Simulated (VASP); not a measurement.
# CrPdN2 (P-6m2) in VASP: further runs

The runs below take CrPdN2 through single point, with PBE.

Everything below comes from runs of VASP 6.6.1. Logs are shortened: lines on timing, memory, paths and dates and some standing lists are left out, and cuts for length are marked.

### 1 The cell of the first run

Symmetry: P-6m2, No. 187, hexagonal system. The conventional cell has a = 4.323 Å, b = 4.323 Å, c = 3.999 Å, α = 90.00°, β = 90.00°, γ = 120.00°. Within 3.3 Å of Cr (site symmetry -6m2) lie 3 Pd at 2.50 Å and 6 N at 2.87 Å. Within 3.3 Å of Pd (site symmetry -6m2) lie 3 Cr at 2.50 Å and 6 N at 2.87 Å. N (site symmetry 3m) has 1 N at 1.15 Å within 1.5 Å.

The cell was generated, and may not be a known phase.

### 2 Single point, PBE, collinear spin, ferromagnetic start

Contents of INCAR:

```
SYSTEM = CrPdN2
ALGO = Normal
EDIFF = 1E-6
ENCUT = 600
GGA = PE
GGA_COMPAT = .False.
ISIF = 2
ISMEAR = 0
ISPIN = 2
LASPH = .True.
LCHARG = .True.
LELF = .True.
LMAXMIX = 4
LORBIT = 11
LREAL = .False.
LVHAR = .True.
LWAVE = .False.
MAGMOM = 3 0 0 0
NBANDS = 28
NELM = 200
PREC = Accurate
SIGMA = 0.15
```

Contents of KPOINTS:

```
k-points
0
Gamma
  4 4 4
  0 0 0
```

Contents of POSCAR:

```
CrPdN2
1.0
    4.3231964731     -0.0000000032      0.0000000000
   -2.1615982338      3.7439979729      0.0000000000
    0.0000000000      0.0000000000      3.9989741234
Cr Pd N
1 1 2
Direct
    0.6666666667      0.3333333333      0.5000000000
    0.0000000000      0.0000000000      0.5000000000
    0.3333333333      0.6666666667      0.1433999719
    0.3333333333      0.6666666667      0.8566000281
```

Potentials or basis: VASP PAW PBE potentials, release 64 (Cr_pv, Pd, N).

Run with:

```sh
cat potpaw_PBE.64/Cr_pv/POTCAR potpaw_PBE.64/Pd/POTCAR potpaw_PBE.64/N/POTCAR > POTCAR
mpirun -np 1 vasp_std > vasp.out
```

OUTCAR:

```text
SYSTEM = CrPdN2
   EDIFF = 1E-6
   ENCUT = 600
   GGA = PE
   ISIF = 2
   ISMEAR = 0
   ISPIN = 2
   LASPH = .True.
   LORBIT = 11
   LREAL = .False.
   NELM = 200
   PREC = Accurate

 ion  position               nearest neighbor table
   1  0.667  0.333  0.500-   2 2.50   2 2.50   2 2.50
   2  0.000  0.000  0.500-   1 2.50   1 2.50   1 2.50
   3  0.333  0.667  0.143-   4 1.15
   4  0.333  0.667  0.857-   3 1.15

  LATTYP: Found a hexagonal cell.
 ALAT       =     4.3231964731
 C/A-ratio  =     0.9250040215

  Lattice vectors:

 A1 = (   4.3231964731,  -0.0000000032,   0.0000000000)
 A2 = (  -2.1615982338,   3.7439979729,   0.0000000000)
 A3 = (   0.0000000000,   0.0000000000,   3.9989741234)

Analysis of symmetry for initial positions (statically):
=====================================================================
 Subroutine PRICEL returns:
 Original cell was already a primitive cell.

 Routine SETGRP: Setting up the symmetry group for a
 hexagonal supercell.

 Subroutine GETGRP returns: Found 12 space group operations
 (whereof 12 operations were pure point group operations)
 out of a pool of 24 trial point group operations.

The static configuration has the point symmetry D_3h.

Analysis of symmetry for dynamics (positions and initial velocities):
=====================================================================
 Subroutine PRICEL returns:
 Original cell was already a primitive cell.

 Routine SETGRP: Setting up the symmetry group for a
 hexagonal supercell.

 Subroutine GETGRP returns: Found 12 space group operations
 (whereof 12 operations were pure point group operations)
 out of a pool of 24 trial point group operations.

The dynamic configuration has the point symmetry D_3h.

Analysis of structural, dynamic, and magnetic symmetry:
=====================================================================
 Subroutine PRICEL returns:
 Original cell was already a primitive cell.

 Routine SETGRP: Setting up the symmetry group for a
 hexagonal supercell.

 Subroutine GETGRP returns: Found 12 space group operations
 (whereof 12 operations were pure point group operations)
 out of a pool of 24 trial point group operations.

The overall configuration has the point symmetry D_3h.

 Subroutine INISYM returns: Found 12 space group operations
 (whereof 12 operations are pure point group operations),
 and found     1 'primitive' translations

[... 110 lines left out ...]
   GGA     = PE    functional components
   LHFCALC =     F    Hartree Fock is set to
   AEXX    =    0.0000 exact exchange contribution
   IVDW    =     0    specifies the selected vdW correction
   LEPSILON=     F    determine dielectric tensor
   LRPA    =     F    only Hartree local field effects (RPA)
 spin polarized calculation
 Gauss-broadening in eV      SIGMA  =   0.15
  energy-cutoff  :      600.00
  volume of cell :       64.73
 maximum number of plane-waves:      2176
 NGX is ok and might be reduce to    36

 number of electron      32.0000007 magnetization       3.8644609

 Free energy of the ion-electron system (eV)
  ---------------------------------------------------
  ext. energy  EPLUGINS =         0.00000000
  ---------------------------------------------------
  free energy    TOTEN  =       -27.31213500 eV

  energy without entropy =      -27.28775131  energy(sigma->0) =      -27.29994316

 E-fermi :   4.5213     XC(G=0): -10.0842

 val. band max:        4.4261569140   @ k =   0.5000   0.0000   0.2500
 cond. band min:       4.5331701077   @ k =   0.2500   0.2500   0.2500
 fundamental gap:      0.1070131936
 Fermi energy:         4.5213335848

 spin component 1

 k-point     1 :       0.0000    0.0000    0.0000
  band No.  band energies     occupation
      1     -39.4282      1.00000
      2     -39.4282      1.00000
      3     -39.2559      1.00000
      4     -18.4720      1.00000
      5      -4.6358      1.00000
      6      -3.3596      1.00000
[... 361 lines left out ...]
     27      15.3523      0.00000
     28      17.0942      0.00000
 Fermi energy:         4.5213335848

 spin component 2

 k-point     1 :       0.0000    0.0000    0.0000
  band No.  band energies     occupation
      1     -36.0107      1.00000
      2     -36.0107      1.00000
      3     -35.3103      1.00000
      4     -18.4595      1.00000
      5      -4.6216      1.00000
      6      -3.2195      1.00000
[... 361 lines left out ...]
     27      15.8836      0.00000
     28      17.4412      0.00000

------------------------ aborting loop because EDIFF is reached ----------------------------------------

  FORCE on cell =-STRESS in cart. coord.  units (eV):
  Direction    XX          YY          ZZ          XY          YZ          ZX
  --------------------------------------------------------------------------------------
  -------------------------------------------------------------------------------------
  Total       -0.1022706     -0.1022706      1.1577385      0.0000000      0.0000000      0.0000000
  in kB       -2.5314662     -2.5314662     28.6570775      0.0000000      0.0000000      0.0000000
  external PRESSURE =       7.8647150 kB  Pullay stress =       0.0000000 kB

 VOLUME and BASIS-vectors are now :
 -----------------------------------------------------------------------------
  energy-cutoff  :      600.00
  volume of cell :       64.73
      direct lattice vectors                 reciprocal lattice vectors
     4.323196473 -0.000000003  0.000000000     0.231310329  0.133547081  0.000000000
    -2.161598234  3.743997973  0.000000000     0.000000000  0.267094162  0.000000000
     0.000000000  0.000000000  3.998974123     0.000000000  0.000000000  0.250064134

 POSITION                                       TOTAL-FORCE (eV/Angst)
 -----------------------------------------------------------------------------------
      2.16160      1.24800      1.99949         0.000000     -0.000000      0.000000
      0.00000      0.00000      1.99949        -0.000000     -0.000000      0.000000
      0.00000      2.49600      0.57345         0.000000      0.000000      0.945097
      0.00000      2.49600      3.42552         0.000000     -0.000000     -0.945097
 -----------------------------------------------------------------------------------
    total drift:                                0.000002     -0.000001      0.000000

  FREE ENERGIE OF THE ION-ELECTRON SYSTEM (eV)
  ---------------------------------------------------
  free  energy   TOTEN  =       -27.3121349986 eV

  energy  without entropy=      -27.2877513120  energy(sigma->0) =      -27.29994316

 total charge

# of ion       s       p       d       tot
------------------------------------------
    1        0.277   6.109   4.160  10.546
    2        0.573   0.166   8.663   9.402
    3        1.334   2.466   0.000   3.799
    4        1.334   2.466   0.000   3.799
--------------------------------------------------
tot          3.517  11.206  12.823  27.546

 magnetization (x)

# of ion       s       p       d       tot
------------------------------------------
    1        0.064   0.014   3.522   3.599
    2       -0.094   0.059  -0.038  -0.073
    3       -0.001   0.004   0.000   0.004
    4       -0.001   0.004   0.000   0.004
--------------------------------------------------
tot         -0.031   0.081   3.484   3.534
```

stdout:

```text
POSCAR found type information on POSCAR CrPdN
 POSCAR found :  3 types and       4 ions
 scaLAPACK will be used
 LDA part: xc-table for (Slater+PW92), standard interpolation
 POSCAR, INCAR and KPOINTS ok, starting setup
 FFT: planning ... GRIDC
 FFT: planning ... GRID_SOFT
 FFT: planning ... GRID
 WAVECAR not read
 entering main loop
```

It took 1.7 min on 1 thread of Intel Xeon 8481C, shared host; peak memory 0.25 GiB.

What came out:

| Item | Value |
| --- | --- |
| Free energy | -27.3121 eV |
| Pressure | 0.8 GPa |
| Largest force | 0.945 eV/Å |
| Net moment | 3.86 μB per cell |
| Site moments | Cr +3.60; Pd -0.07; N +0.00 μB |
| Valence electrons inside the program's atomic spheres | Cr 10.55; Pd 9.40; N 3.80 |

Forces on the atoms (eV/Å):
```
Cr   0.000  0.000  0.000
Pd   0.000  0.000  0.000
N    0.000  0.000  0.945
N    0.000  0.000 -0.945
```

Levels at points of the mesh, in eV from the Fermi level:
Spin up:
| k point | band 15 | band 16 | band 17 | band 18 | band 19 | band 20 | band 21 | band 22 |
| --- | --- | --- | --- | --- | --- | --- | --- | --- |
| (0.00, 0.00, 0.00) | -1.14 | -1.14 | -0.76 | -0.76 | -0.62 | 2.61 | 2.61 | 5.98 |
| (0.50, 0.00, 0.00) | -0.98 | -0.98 | -0.25 | -0.10 | 1.47 | 1.87 | 1.95 | 2.64 |
| (0.00, 0.00, 0.50) | -1.64 | -0.34 | -0.34 | -0.22 | 0.14 | 1.32 | 2.42 | 2.42 |
| (0.50, 0.00, 0.50) | -0.81 | -0.48 | -0.29 | -0.11 | 0.42 | 0.54 | 2.69 | 3.67 |
Spin down:
| k point | band 12 | band 13 | band 14 | band 15 | band 16 | band 17 |
| --- | --- | --- | --- | --- | --- | --- |
| (0.00, 0.00, 0.00) | -2.07 | -2.07 | -0.76 | 1.39 | 1.39 | 1.57 |
| (0.50, 0.00, 0.00) | -2.26 | -1.91 | -0.31 | 1.24 | 1.78 | 2.01 |
| (0.00, 0.00, 0.50) | -2.12 | -2.12 | 0.30 | 0.30 | 0.40 | 1.92 |
| (0.50, 0.00, 0.50) | -1.93 | -1.80 | -0.89 | 0.68 | 1.98 | 2.25 |

Caveat: the k points lie up to 0.42 Å⁻¹ apart; the standard files for N, O and F lose accuracy on very short bonds; an empty level that is flat over the whole mesh can mark a ghost state of the potentials, or a narrow d or f band; a cell with one magnetic atom can't hold antiferromagnetic order, which such compounds often take. With open d or f shells a metallic result of PBE can be an artefact of self-interaction; +U or a hybrid may open a gap.

### 3 Single point, PBE, collinear spin, ferromagnetic start

This run uses another cell than the first one, of 13.28 Å³/atom.

Contents of INCAR:

```
ALGO = Normal
EDIFF = 1E-6
ENCUT = 600
GGA = PE
GGA_COMPAT = False
ISIF = 2
ISMEAR = 0
ISPIN = 2
LASPH = True
LCHARG = False
LMAXMIX = 4
LORBIT = 11
LREAL = False
LWAVE = False
MAGMOM = 3 0 0 0
NBANDS = 28
NELM = 200
PREC = Accurate
SIGMA = 0.15
```

Contents of KPOINTS:

```
k-points
0
Gamma
  4 4 3
```

Contents of POSCAR:

```
CrPdN2
1.0
    4.1462123491      0.0000000033      0.0000000000
   -2.0731061774      3.5907252222      0.0000000000
    0.0000000000      0.0000000000      3.5667649116
Cr Pd N
1 1 2
Direct
    0.6666666667      0.3333333333      0.5000000000
    0.3333333333      0.6666666667      0.5000000000
    0.0000000000      0.0000000000      0.0000000000
    0.6666666667      0.3333333333      0.0000000000
```

Potentials or basis: VASP PAW PBE potentials, release 64 (Cr_pv, Pd, N).

Run with:

```sh
cat potpaw_PBE.64/Cr_pv/POTCAR potpaw_PBE.64/Pd/POTCAR potpaw_PBE.64/N/POTCAR > POTCAR
mpirun -np 1 vasp_std > vasp.out
```

It took 1.7 min on 1 thread of Intel Xeon 8481C, shared host; peak memory 0.23 GiB.

Results (log left out):

```
Free energy                                           : -24.3213 eV
Pressure                                              : 1.0 GPa
Net moment                                            : -1.10 μB per cell
Site moments                                          : Cr -1.90; Pd -0.17; N +0.68, +0.16 μB
Valence electrons inside the program's atomic spheres : Cr 11.10; Pd 9.31; N 3.28, 3.61
```

Stress tensor (GPa, compression positive):
```
 2.91  0.00  0.00
 0.00  2.91  0.00
 0.00  0.00 -2.90
```

Levels at points of the mesh, in eV from the Fermi level:
Spin up:
```
           k point  band 13  band 14  band 15  band 16  band 17  band 18
(0.00, 0.00, 0.00)    -1.86    -1.26    -0.90    -0.90    -0.52     1.01
(0.50, 0.00, 0.00)    -1.41    -0.68    -0.63     0.72     0.95     0.97
```
Spin down:
```
           k point  band 13  band 14  band 15  band 16  band 17  band 18  band 19  band 20
(0.00, 0.00, 0.00)    -2.00    -1.63    -1.23    -1.23    -0.50    -0.50     0.54     0.96
(0.50, 0.00, 0.00)    -1.48    -0.78    -0.54    -0.21    -0.02     0.26     0.64     1.71
```

Caveat: the k points lie up to 0.59 Å⁻¹ apart; an empty level that is flat over the whole mesh can mark a ghost state of the potentials, or a narrow d or f band; a cell with one magnetic atom can't hold antiferromagnetic order, which such compounds often take. With open d or f shells a metallic result of PBE can be an artefact of self-interaction; +U or a hybrid may open a gap.
